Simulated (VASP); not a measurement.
LaHg, 2 atoms in the cell. The typed cell holds 2 atoms: a = 3.864 Å, b = 3.864 Å, c = 3.864 Å, α = 90.00°, β = 90.00°, γ = 90.00°. 

- Program: VASP 6.6.1
- Task: single point
- Functional: r2SCAN
- Potentials or basis: VASP PAW PBE potentials, release 64 (La, Hg)
- Cutoff: 520 eV
- k mesh: 5 × 5 × 5
- Occupations: fermi-dirac, width 0.15 eV
- Spin: no spin polarisation
- Dipole correction: no
- Further INCAR settings: ALGO = Normal; EDIFF = 1e-07; NBANDS = 18

Potentials or basis: VASP PAW PBE potentials, release 64 (La, Hg).

Run with:

```bash
$ cat potpaw_PBE.64/La/POTCAR potpaw_PBE.64/Hg/POTCAR > POTCAR
$ cp INCAR.step1 INCAR
$ mpirun -np 1 vasp_std > vasp.out
$ cp INCAR.step2 INCAR
$ mpirun -np 1 vasp_std > vasp.out
```

Hardware: 1 thread of Intel Xeon 8259CL, with other jobs on the host.

**Question.** Estimate the wall time of this run.

**Answer.** Wall time 7.6 min on 1 thread of Intel Xeon 8259CL, on a shared host, peak memory 0.24 GiB. Counts: k points 63.
